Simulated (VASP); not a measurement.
Runs of VASP 6.6.1 on MgZr2O2. The structure is that of space group P4/mmm (No. 123), or close to it. The cells are those of the table. The cell was generated, and may not be a known phase.

```tsv
task	spin	cell	k mesh	cutoff (eV)	gap on the mesh (eV)	pressure (GPa)
single point	off	a = 5.819, b = 5.819, c = 3.992 Å, 5 atoms	4 × 4 × 4	520	none	0.3
single point	collinear	a = 5.819, b = 5.819, c = 3.992 Å, 5 atoms	4 × 4 × 4	520	none	0.3
single point	off	a = 4.415, b = 4.415, c = 6.472 Å, 5 atoms	4 × 4 × 4	520	none	11.7
relaxation of cell and atoms	off	relaxed from a = 4.415, b = 4.415, c = 6.472 Å, 5 atoms	4 × 4 × 4	600	none	0.0
single point	off	a = 5.839, b = 5.839, c = 3.990 Å, 5 atoms	6 × 6 × 10	520	none	(a)
```

Alike in all rows: level PBE; potentials or basis VASP PAW PBE potentials, release 64 (Mg, Zr_sv, O); smearing gaussian 0.1 eV.

**Question.** Estimate the missing entries.

**Answer.** (a) 0.1.

Caveats: some runs use coarse meshes; the stress differs along the axes, from -25 to 30 GPa (at least some runs); a cell axis changed by over 15 % at a fixed basis, so the end point is rough (at least some runs).

A k mesh can miss the band edges, and the runs leave out spin-orbit coupling on Zr.

A gap of «none» marks levels without a gap at the run's occupations.

Wall-clock times with 5 atoms in the input: PBE single point (4 runs), 61 s to 3.1 min each; PBE cell relaxation, 15 min. They ran on one MPI rank of Intel Xeon 8481C. Launch command: `mpirun -np 1 vasp_std > vasp.out`. Each time covers all that its run computed. The hosts were shared, so the times are rough.
